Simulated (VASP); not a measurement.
# Zn4SiN (P4/mmm) in VASP: further runs

The runs below take Zn4SiN through single point, relaxation of cell and atoms, with PBE.

Program: VASP 6.6.1. These are calculated values, not measurements. Logs are shortened: lines on timing, memory, paths and dates and some standing lists are left out, and cuts for length are marked.

## 1. The cell of the first run

It takes space group P4/mmm (No. 123, tetragonal). Conventional cell: a = 4.020 Å, b = 4.020 Å, c = 5.698 Å, α = 90.00°, β = 90.00°, γ = 90.00°. Zn (site symmetry 2mm) has 2 N at 2.44 Å and 2 Si at 2.49 Å and 6 Zn at 2.77 to 2.92 Å within 3.2 Å. Si (site symmetry 4/mmm) has 8 Zn at 2.49 Å within 3.3 Å. Within 3.2 Å of N (site symmetry 4/mmm) lie 8 Zn at 2.44 Å.

The cell was generated, and may not be a known phase.

## 2. Single point, PBE

INCAR

```
SYSTEM = Zn4SiN
ALGO     = Normal         ! electronic algorithm
EDIFF    = 1E-6           ! SCF threshold, eV
ENCUT    = 520            ! plane-wave cutoff, eV
GGA      = PE             ! functional
ISIF     = 2              ! what is computed and relaxed
ISMEAR   = 0              ! smearing method
LASPH    = .True.         ! aspherical terms in the spheres
LCHARG   = .False.        ! write CHGCAR
LREAL    = .False.        ! projectors in reciprocal space
LWAVE    = .False.        ! write WAVECAR
NBANDS   = 38             ! bands
NELM     = 60             ! most SCF steps
PREC     = Accurate       ! precision mode
SIGMA    = 0.1            ! smearing width, eV
```

KPOINTS

```
k-points
0
Gamma
  4 4 4
  0 0 0
```

POSCAR

```
Zn4SiN
1.0
    4.0202562200      0.0000000000      0.0000000000
    0.0000000000      4.0202562200      0.0000000000
    0.0000000000      0.0000000000      5.6977205900
Zn Si N
4 1 1
Direct
    0.5000000000      0.0000000000      0.7565800000
    0.0000000000      0.5000000000      0.2434200000
    0.5000000000      0.0000000000      0.2434200000
    0.0000000000      0.5000000000      0.7565800000
    0.5000000000      0.5000000000      0.5000000000
    0.0000000000      0.0000000000      0.0000000000
```

Potentials or basis: VASP PAW PBE potentials, release 64 (Zn, Si, N).

Run with:

```sh
> cat potpaw_PBE.64/Zn/POTCAR potpaw_PBE.64/Si/POTCAR potpaw_PBE.64/N/POTCAR > POTCAR
> mpirun -np 1 vasp_std > vasp.out
```

OUTCAR:

```text
SYSTEM = Zn4SiN
   EDIFF = 1E-6
   ENCUT = 520
   GGA = PE
   ISIF = 2
   ISMEAR = 0
   LASPH = .True.
   LREAL = .False.
   NELM = 60
   PREC = Accurate

 ion  position               nearest neighbor table
   1  0.500  0.000  0.757-   5 2.49   5 2.49   3 2.77   4 2.84   4 2.84   4 2.84   4 2.84   3 2.92

   2  0.000  0.500  0.243-   5 2.49   5 2.49   4 2.77   3 2.84   3 2.84   3 2.84   3 2.84   4 2.92

   3  0.500  0.000  0.243-   5 2.49   5 2.49   1 2.77   2 2.84   2 2.84   2 2.84   2 2.84   1 2.92

   4  0.000  0.500  0.757-   5 2.49   5 2.49   2 2.77   1 2.84   1 2.84   1 2.84   1 2.84   2 2.92

   5  0.500  0.500  0.500-   1 2.49   2 2.49   3 2.49   4 2.49   1 2.49   3 2.49   2 2.49   4 2.49

   6  0.000  0.000  0.000-

  LATTYP: Found a simple tetragonal cell.
 ALAT       =     4.0202562200
 C/A-ratio  =     1.4172530999

  Lattice vectors:

 A1 = (   4.0202562200,   0.0000000000,   0.0000000000)
 A2 = (   0.0000000000,   4.0202562200,   0.0000000000)
 A3 = (   0.0000000000,   0.0000000000,   5.6977205900)

Analysis of symmetry for initial positions (statically):
=====================================================================
 Subroutine PRICEL returns:
 Original cell was already a primitive cell.

 Routine SETGRP: Setting up the symmetry group for a
 simple tetragonal supercell.

 Subroutine GETGRP returns: Found 16 space group operations
 (whereof 16 operations were pure point group operations)
 out of a pool of 16 trial point group operations.

The static configuration has the point symmetry D_4h.

Analysis of symmetry for dynamics (positions and initial velocities):
=====================================================================
 Subroutine PRICEL returns:
 Original cell was already a primitive cell.

 Routine SETGRP: Setting up the symmetry group for a
 simple tetragonal supercell.

 Subroutine GETGRP returns: Found 16 space group operations
 (whereof 16 operations were pure point group operations)
 out of a pool of 16 trial point group operations.

The dynamic configuration has the point symmetry D_4h.

 Subroutine INISYM returns: Found 16 space group operations
 (whereof 16 operations are pure point group operations),
 and found     1 'primitive' translations

----------------------------------------------------------------------------------------

                                     Primitive cell

  volume of cell :      92.0892

  direct lattice vectors                    reciprocal lattice vectors
     4.020256220  0.000000000  0.000000000     0.248740365  0.000000000  0.000000000
     0.000000000  4.020256220  0.000000000     0.000000000  0.248740365  0.000000000
     0.000000000  0.000000000  5.697720590     0.000000000  0.000000000  0.175508782

  length of vectors
     4.020256220  4.020256220  5.697720590     0.248740365  0.248740365  0.175508782

  position of ions in fractional coordinates (direct lattice)
     0.500000000  0.000000000  0.756580000
     0.000000000  0.500000000  0.243420000
     0.500000000  0.000000000  0.243420000
     0.000000000  0.500000000  0.756580000
     0.500000000  0.500000000  0.500000000
     0.000000000  0.000000000  0.000000000

  ion indices of the primitive-cell ions
   primitive index   ion index
                 1           1
                 2           2
                 3           3
                 4           4
                 5           5
                 6           6

----------------------------------------------------------------------------------------

 KPOINTS: k-points

Automatic generation of k-mesh.
 Grid dimensions read from file:
 generate k-points for:    4    4    4

 Generating k-lattice:

  Cartesian coordinates                     Fractional coordinates (reciprocal lattice)
     0.062185091  0.000000000  0.000000000     0.250000000  0.000000000  0.000000000
     0.000000000  0.062185091  0.000000000     0.000000000  0.250000000  0.000000000
     0.000000000  0.000000000  0.043877195     0.000000000  0.000000000  0.250000000

  Length of vectors
     0.062185091  0.062185091  0.043877195

  Shift w.r.t. Gamma in fractional coordinates (k-lattice)
     0.000000000  0.000000000  0.000000000

 Subroutine IBZKPT returns following result:
 ===========================================

 Found     18 irreducible k-points:

 Following reciprocal coordinates:
            Coordinates               Weight
  0.000000  0.000000  0.000000      1.000000
  0.250000  0.000000  0.000000      4.000000
  0.500000  0.000000  0.000000      2.000000
  0.250000  0.250000  0.000000      4.000000
  0.500000  0.250000  0.000000      4.000000
  0.500000  0.500000  0.000000      1.000000
[... 10 lines left out ...]
  0.500000  0.250000  0.500000      4.000000
  0.500000  0.500000  0.500000      1.000000
   k-points           NKPTS =     18   k-points in BZ     NKDIM =     18   number of bands    NBANDS=     38
   number of dos      NEDOS =    301   number of ions     NIONS =      6
   total plane-waves  NPLWV =  37800
   dimension x,y,z NGX =    30 NGY =   30 NGZ =   42
   dimension x,y,z NGXF=    60 NGYF=   60 NGZF=   84
   ions per type =               4   1   1
   NGX,Y,Z   is equivalent  to a cutoff of  12.41, 12.41, 12.25 a.u.
   NGXF,Y,Z  is equivalent  to a cutoff of  24.81, 24.81, 24.51 a.u.
 SYSTEM =  Zn4SiN
   PREC   = accura    normal or accurate (medium, high low for compatibility)
   ISTART =      0    job   : 0-new  1-cont  2-samecut
   ICHARG =      2    charge: 1-file 2-atom 10-const
   ISPIN  =      1    spin polarized calculation?
   LNONCOLLINEAR =      F non collinear calculations
   LSORBIT =      F    spin-orbit coupling
   LASPH  =      T    aspherical Exc in radial PAW
   ENCUT  =  520.0 eV  38.22 Ry    6.18 a.u.   7.48  7.48 10.59*2*pi/ulx,y,z
   NELM   =     60;   NELMIN=  2; NELMDL= -5     # of ELM steps
   EDIFF  = 0.1E-05   stopping-criterion for ELM
   LREAL  =      F    real-space projection
[... 7 lines left out ...]
   TEBEG  =    0.0;   TEEND  =   0.0 temperature during run
   PSTRESS=    0.0 pullay stress
   NELECT =      57.0000    total number of electrons
   NUPDOWN=      -1.0000    fix difference up-down
   EMIN   =  10.00;   EMAX   =-10.00  energy-range for DOS
   EFERMI =   0.00;   METHOD = LEGACY
   ISMEAR =     0;   SIGMA  =   0.10  broadening in eV -4-tet -1-fermi 0-gaus
   EFERMI_NEDOS =   21; number of points for ismear=-14 and -15
   IALGO  =     38    algorithm
   IMIX   =      4    mixing-type and parameters
     AMIX     =   0.40;   BMIX     =  1.00
     AMIX_MAG =   1.60;   BMIX_MAG =  1.00
  volume/ion in A,a.u.               =      15.35       103.57
  Fermi-wavevector in a.u.,A,eV,Ry     =   1.395180  2.636508 26.484111  1.946527
  Thomas-Fermi vector in A             =   2.518657
   LORBIT       =      0    0 simple, 1 ext, 2 COOP (PROOUT), +10 PAW based schemes
   GGA     = PE    functional components
   LHFCALC =     F    Hartree Fock is set to
   AEXX    =    0.0000 exact exchange contribution
   IVDW    =     0    specifies the selected vdW correction
   LEPSILON=     F    determine dielectric tensor
   LRPA    =     F    only Hartree local field effects (RPA)
 non-spin polarized calculation
 Gauss-broadening in eV      SIGMA  =   0.10
  energy-cutoff  :      520.00
  volume of cell :       92.09
 maximum number of plane-waves:      2497
 NGX is ok and might be reduce to    30

 number of electron      57.0000099 magnetization

 Free energy of the ion-electron system (eV)
  ---------------------------------------------------
  ext. energy  EPLUGINS =         0.00000000
  ---------------------------------------------------
  free energy    TOTEN  =       -15.79937496 eV

  energy without entropy =      -15.78437687  energy(sigma->0) =      -15.79187592

 E-fermi :   3.4710     XC(G=0): -10.8349

 val. band max:        3.4243935423   @ k =   0.5000   0.2500   0.5000
 cond. band min:       3.6790497570   @ k =   0.0000   0.0000   0.5000
 fundamental gap:      0.2546562147
 Fermi energy:         3.4710459939

 k-point     1 :       0.0000    0.0000    0.0000
  band No.  band energies     occupation
      1     -10.4915      2.00000
      2      -6.9220      2.00000
      3      -4.6268      2.00000
      4      -4.3441      2.00000
      5      -4.3441      2.00000
      6      -4.2784      2.00000
[... 30 lines left out ...]
     37      11.6783      0.00000
     38      11.6783      0.00000

 k-point     2 :       0.2500    0.0000    0.0000
  band No.  band energies     occupation
      1     -10.3476      2.00000
      2      -6.7005      2.00000
      3      -4.3695      2.00000
      4      -4.3575      2.00000
      5      -4.2946      2.00000
      6      -4.2135      2.00000
[... 30 lines left out ...]
     37      10.3646      0.00000
     38      11.3128      0.00000

 k-point     3 :       0.5000    0.0000    0.0000
  band No.  band energies     occupation
      1     -10.1934      2.00000
      2      -6.4046      2.00000
      3      -4.2893      2.00000
      4      -4.2394      2.00000
      5      -4.1673      2.00000
      6      -4.0695      2.00000
[... 30 lines left out ...]
     37      10.1352      0.00000
     38      10.8918      0.00000

 k-point     4 :       0.2500    0.2500    0.0000
  band No.  band energies     occupation
      1     -10.2250      2.00000
      2      -6.4346      2.00000
      3      -4.4975      2.00000
      4      -4.2452      2.00000
      5      -4.2200      2.00000
      6      -4.2004      2.00000
[... 30 lines left out ...]
     37       9.6760      0.00000
     38      12.5411      0.00000
[... 457 lines left out ...]
      4      -4.2293      2.00000
      5      -4.1262      2.00000
      6      -4.0509      2.00000
[... 30 lines left out ...]
     37       9.7705      0.00000
     38       9.9087      0.00000

 k-point    17 :       0.5000    0.2500    0.5000
  band No.  band energies     occupation
      1     -10.0844      2.00000
      2      -5.9869      2.00000
      3      -4.1434      2.00000
      4      -4.1130      2.00000
      5      -4.0941      2.00000
      6      -4.0774      2.00000
[... 30 lines left out ...]
     37       9.4947      0.00000
     38      11.6385      0.00000

 k-point    18 :       0.5000    0.5000    0.5000
  band No.  band energies     occupation
      1      -9.9882      2.00000
      2      -5.6775      2.00000
      3      -4.2038      2.00000
      4      -4.2038      2.00000
      5      -4.1759      2.00000
      6      -4.1759      2.00000
[... 30 lines left out ...]
     37      10.3472      0.00000
     38      10.3472      0.00000

------------------------ aborting loop because EDIFF is reached ----------------------------------------

  FORCE on cell =-STRESS in cart. coord.  units (eV):
  Direction    XX          YY          ZZ          XY          YZ          ZX
  --------------------------------------------------------------------------------------
  -------------------------------------------------------------------------------------
  Total       -0.8120764     -0.8120764     -1.8286301      0.0000000     -0.0000000      0.0000000
  in kB      -14.1285914    -14.1285914    -31.8147009      0.0000000     -0.0000000      0.0000000
  external PRESSURE =     -20.0239613 kB  Pullay stress =       0.0000000 kB

 VOLUME and BASIS-vectors are now :
 -----------------------------------------------------------------------------
  energy-cutoff  :      520.00
  volume of cell :       92.09
      direct lattice vectors                 reciprocal lattice vectors
     4.020256220  0.000000000  0.000000000     0.248740365  0.000000000  0.000000000
     0.000000000  4.020256220  0.000000000     0.000000000  0.248740365  0.000000000
     0.000000000  0.000000000  5.697720590     0.000000000  0.000000000  0.175508782

 POSITION                                       TOTAL-FORCE (eV/Angst)
 -----------------------------------------------------------------------------------
      2.01013      0.00000      4.31078         0.000000      0.000000      0.553713
      0.00000      2.01013      1.38694        -0.000000     -0.000000     -0.553713
      2.01013      0.00000      1.38694        -0.000000      0.000000     -0.553713
      0.00000      2.01013      4.31078        -0.000000      0.000000      0.553713
      2.01013      2.01013      2.84886        -0.000000      0.000000      0.000000
      0.00000      0.00000      0.00000        -0.000000      0.000000      0.000000
 -----------------------------------------------------------------------------------
    total drift:                                0.000000     -0.000000     -0.000000

  FREE ENERGIE OF THE ION-ELECTRON SYSTEM (eV)
  ---------------------------------------------------
  free  energy   TOTEN  =       -15.7993749631 eV

  energy  without entropy=      -15.7843768718  energy(sigma->0) =      -15.79187592
```

It took 37 s on 1 thread of Oxide Virtual Turin-like, shared host; peak memory 0.18 GiB.

What came out:

| Item | Value |
| --- | --- |
| Free energy | -15.7994 eV |
| Pressure | -2.0 GPa |
| Largest force | 0.554 eV/Å |
| Band gap on the k mesh | zero (an odd number of electrons rules out a gap without spin polarisation) |

Forces on the atoms (eV/Å):
```
Zn   0.000  0.000  0.554
Zn   0.000  0.000 -0.554
Zn   0.000  0.000 -0.554
Zn   0.000  0.000  0.554
Si   0.000  0.000  0.000
N    0.000  0.000  0.000
```

Stress tensor (GPa, compression positive):
```
-1.41  0.00  0.00
 0.00 -1.41  0.00
 0.00  0.00 -3.18
```

Caveat: the k points lie up to 0.39 Å⁻¹ apart, too coarse for converged energies and pressures of a metal.

## 3. Relaxation of cell and atoms, PBE

INCAR

```
SYSTEM = Zn4SiN
PREC = Accurate ; ENCUT = 600
EDIFF = 1E-6 ; ISMEAR = 0
SIGMA = 0.1 ; LREAL = .FALSE.
LASPH = .TRUE. ; NELM = 100
ALGO = Normal ; ISIF = 3
LWAVE = .FALSE. ; LCHARG = .FALSE.
GGA = PE ; IBRION = 2
NSW = 90 ; EDIFFG = -0.04
```

KPOINTS

```
Automatic mesh
0
G
  4 4 4
  0 0 0
```

POSCAR is that of step 2.

Potentials or basis: VASP PAW PBE potentials, release 64 (Zn, Si, N).

Run with:

```sh
> cat potpaw_PBE.64/Zn/POTCAR potpaw_PBE.64/Si/POTCAR potpaw_PBE.64/N/POTCAR > POTCAR
> mpirun -np 1 vasp_std > vasp.out
```

OUTCAR:

```text
SYSTEM = Zn4SiN
   PREC = Accurate
   ENCUT = 600
   EDIFF = 1E-6
   ISMEAR = 0
   LREAL = .FALSE.
   LASPH = .TRUE.
   NELM = 100
   ISIF = 3
   GGA = PE
   IBRION = 2
   NSW = 90
   EDIFFG = -0.04

 ion  position               nearest neighbor table
   1  0.500  0.000  0.757-   5 2.49   5 2.49   3 2.77   4 2.84   4 2.84   4 2.84   4 2.84   3 2.92

   2  0.000  0.500  0.243-   5 2.49   5 2.49   4 2.77   3 2.84   3 2.84   3 2.84   3 2.84   4 2.92

   3  0.500  0.000  0.243-   5 2.49   5 2.49   1 2.77   2 2.84   2 2.84   2 2.84   2 2.84   1 2.92

   4  0.000  0.500  0.757-   5 2.49   5 2.49   2 2.77   1 2.84   1 2.84   1 2.84   1 2.84   2 2.92

   5  0.500  0.500  0.500-   1 2.49   2 2.49   3 2.49   4 2.49   1 2.49   3 2.49   2 2.49   4 2.49

   6  0.000  0.000  0.000-
[... 194 lines left out ...]
  -------------------------------------------------------------------------------------
  Total       -0.8595216     -0.8595216     -1.8803238      0.0000000     -0.0000000     -0.0000000
  in kB      -14.9540472    -14.9540472    -32.7140722      0.0000000     -0.0000000     -0.0000000
  external PRESSURE =     -20.8740555 kB  Pullay stress =       0.0000000 kB
[... 227 lines left out ...]
--------------------------------------- Ionic step        7  -------------------------------------------

 number of electron      57.0000043 magnetization

 Free energy of the ion-electron system (eV)
  ---------------------------------------------------
  ext. energy  EPLUGINS =         0.00000000
  ---------------------------------------------------
  free energy    TOTEN  =       -15.89500159 eV

  energy without entropy =      -15.88150748  energy(sigma->0) =      -15.88825454

 E-fermi :   3.7537     XC(G=0): -10.9772

 val. band max:        3.7148574172   @ k =   0.0000   0.0000   0.2500
 cond. band min:       3.7970469043   @ k =   0.5000   0.0000   0.5000
 fundamental gap:      0.0821894871
 Fermi energy:         3.7537080481

 k-point     1 :       0.0000    0.0000    0.0000
  band No.  band energies     occupation
      1     -10.6524      2.00000
      2      -6.6381      2.00000
      3      -4.4276      2.00000
      4      -4.2238      2.00000
      5      -4.2238      2.00000
      6      -4.1599      2.00000
[... 688 lines left out ...]
  FREE ENERGIE OF THE ION-ELECTRON SYSTEM (eV)
  ---------------------------------------------------
  free  energy   TOTEN  =       -15.8950015892 eV

  energy  without entropy=      -15.8815074831  energy(sigma->0) =      -15.88825454

 reached required accuracy - stopping structural energy minimisation
```

OSZICAR:

```text
N       E                     dE             d eps       ncg     rms          rms(c)
DAV:   1     0.386836734479E+03    0.38684E+03   -0.30117E+04  1224   0.256E+03
DAV:   2     0.193547698499E+02   -0.36748E+03   -0.36078E+03  1232   0.467E+02
DAV:   3    -0.170511481370E+02   -0.36406E+02   -0.35443E+02  1424   0.138E+02
DAV:   4    -0.185161057300E+02   -0.14650E+01   -0.14586E+01  1324   0.242E+01
[... 65 lines left out ...]
DAV:   3    -0.158954146899E+02    0.10107E-02   -0.15005E-03  1442   0.301E-01    0.149E-01
DAV:   4    -0.158950473312E+02    0.36736E-03   -0.73896E-04  1468   0.233E-01    0.530E-02
DAV:   5    -0.158949986775E+02    0.48654E-04   -0.20539E-04  1528   0.135E-01    0.115E-02
DAV:   6    -0.158950014533E+02   -0.27758E-05   -0.40529E-05  1338   0.492E-02    0.497E-03
DAV:   7    -0.158950015892E+02   -0.13598E-06   -0.31517E-06  1082   0.174E-02
   7 F= -.15895002E+02 E0= -.15888255E+02  d E =-.677950E-03
```

Run time: 3.9 min. Hardware: 1 thread of Oxide Virtual Turin-like, shared host; peak memory 0.22 GiB.

What came out:

```yaml
Free_energy: -15.8950 eV
Relaxed_volume: 14.93 Å³/atom
Relaxed_cell: a = 4.001 Å, b = 4.001 Å, c = 5.595 Å, α = 90.00°, β = 90.00°, γ = 90.00°
Space_group_after_relaxing_to_0.1_Å: P4/mmm (No. 123)
Energy_gained_by_relaxing: 15.8 meV/atom
Ionic_steps: 7
Pressure_after_relaxing: 0.0 GPa
Largest_force_after_relaxing: 0.017 eV/Å
Band_gap_on_the_k_mesh: zero (an odd number of electrons rules out a gap without spin polarisation)
```

Forces in eV/Å, atoms in the order of the input:
```
Zn   0.000  0.000  0.017
Zn   0.000  0.000 -0.017
Zn   0.000  0.000 -0.017
Zn   0.000  0.000  0.017
Si   0.000  0.000  0.000
N    0.000  0.000  0.000
```

Step by step:
| step | energy change (eV) | largest force (eV/Å) | pressure (GPa) | volume (Å³) |
| --- | --- | --- | --- | --- |
| 1 | 0.0000 | 0.5544 | -2.09 | 92.09 |
| 2 | -0.0704 | 0.3533 | 0.11 | 89.45 |
| 3 | -0.0803 | 0.2067 | 1.50 | 88.06 |
| 4 | -0.0944 | 0.0008 | 0.27 | 89.27 |
| 5 | -0.0944 | 0.0112 | 0.17 | 89.34 |
| 6 | -0.0944 | 0.0070 | 0.22 | 89.32 |
| 7 | -0.0951 | 0.0165 | 0.01 | 89.56 |

Final structure:
```
Zn Si N
1.0
     4.00094    0.00000    0.00000
     0.00000    4.00094    0.00000
     0.00000    0.00000    5.59500
Zn Si N
4 1 1
Direct
  0.50000 0.00000 0.76710
  0.00000 0.50000 0.23290
  0.50000 0.00000 0.23290
  0.00000 0.50000 0.76710
  0.50000 0.50000 0.50000
  0.00000 0.00000 0.00000
```

Levels at points of the mesh, in eV from the Fermi level:
```csv
k point,band 26,band 27,band 28,band 29,band 30,band 31
"(0.00, 0.00, 0.00)",-2.06,-0.59,-0.23,-0.05,-0.05,2.37
"(0.50, 0.00, 0.00)",-3.73,-2.42,-0.32,0.46,1.69,1.90
"(0.50, 0.50, 0.00)",-3.22,-3.22,-2.77,-0.11,-0.11,-0.09
"(0.00, 0.00, 0.50)",-2.48,-1.04,-1.04,0.35,1.00,1.41
"(0.50, 0.00, 0.50)",-2.31,-1.59,-1.24,0.04,1.86,3.33
"(0.50, 0.50, 0.50)",-4.64,-4.11,-4.04,1.79,1.79,2.19
```

Caveat: the k points lie up to 0.39 Å⁻¹ apart in the final cell, too coarse for converged energies and pressures of a metal.

(Continued in part 2 of 2.)

The gap in the log of VASP goes by the Fermi energy; the results here count the filled bands.